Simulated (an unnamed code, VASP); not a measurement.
## One calculation of MgO, two programs

File POSCAR:

```
MgO
1.0
    2.9380210000      0.0000000000      0.0000000000
   -1.4690100000      2.5444010000      0.0000000000
    0.0000000000      0.0000000000      2.6796800000
Mg O
1 1
Direct
    0.0000000000      0.0000000000      0.0000000000
    0.3333333333      0.6666666667      0.5000000000
```

INCAR.step1

```
SYSTEM = MgO
ALGO = Normal ; EDIFF = 1E-5
ENCUT = 920 ; GGA = PE
GGA_COMPAT = .FALSE. ; ISMEAR = 0
LASPH = .TRUE. ; LCHARG = .FALSE.
LREAL = .FALSE. ; LWAVE = .TRUE.
NBANDS = 15 ; NELM = 120
PREC = Accurate ; SIGMA = 0.01
```

File INCAR.step2:

```
SYSTEM = MgO
ALGO = Normal ; EDIFF = 1E-6
ENCUT = 920 ; GGA_COMPAT = .FALSE.
ISIF = 2 ; ISMEAR = 0
ISTART = 1 ; LASPH = .TRUE.
LCHARG = .TRUE. ; LELF = .TRUE.
LMIXTAU = .TRUE. ; LREAL = .FALSE.
LVHAR = .TRUE. ; LWAVE = .FALSE.
METAGGA = R2SCAN ; NBANDS = 15
NELM = 120 ; PREC = Accurate
SIGMA = 0.01
```

Contents of KPOINTS:

```
k-points
0
G
  12 12 8
  0 0 0
```

Input for the unnamed code:

```yaml
crystal:
  lattice:
    - [2.938021, 0.0, 0.0]
    - [-1.46901, 2.544401, 0.0]
    - [0.0, 0.0, 2.67968]
  atoms:
    - { symbol: Mg, position: [0.0, 0.0, 0.0] }
    - { symbol: O, position: [0.3333333333333333, 0.6666666666666666, 0.5] }
basis:
  ecutwfc: 550.0
kpoints:
  mp_grid:
    grid: [12, 12, 8]
hamiltonian:
  xc: r2scan
  pseudopotentials:
    kind: paw
scf:
  occupations:
    method: fixed
output:
  stress: true
```

Alike in both runs: task single point; functional r2SCAN; k mesh 12 × 12 × 8; no spin polarisation.

|  | VASP | unnamed code |
| --- | --- | --- |
| version | VASP 6.6.1 | unnamed code |
| potentials or method | VASP PAW PBE potentials, release 64 (Mg_sv, O), cutoff 920 eV | plane waves, PAW |
| occupations | gaussian, width 0.01 eV | fixed |
| valence electrons in the cell | 16 | 16 |

|  | VASP | unnamed code | unnamed code less VASP |
| --- | --- | --- | --- |
| pressure (GPa) | -4.9 | -5.2 | -0.31 |
| traceless stress, the component that is largest in VASP (GPa) | -0.41 | -0.55 | -0.141 |

VASP's potentials were made for PBE, not for r2SCAN.
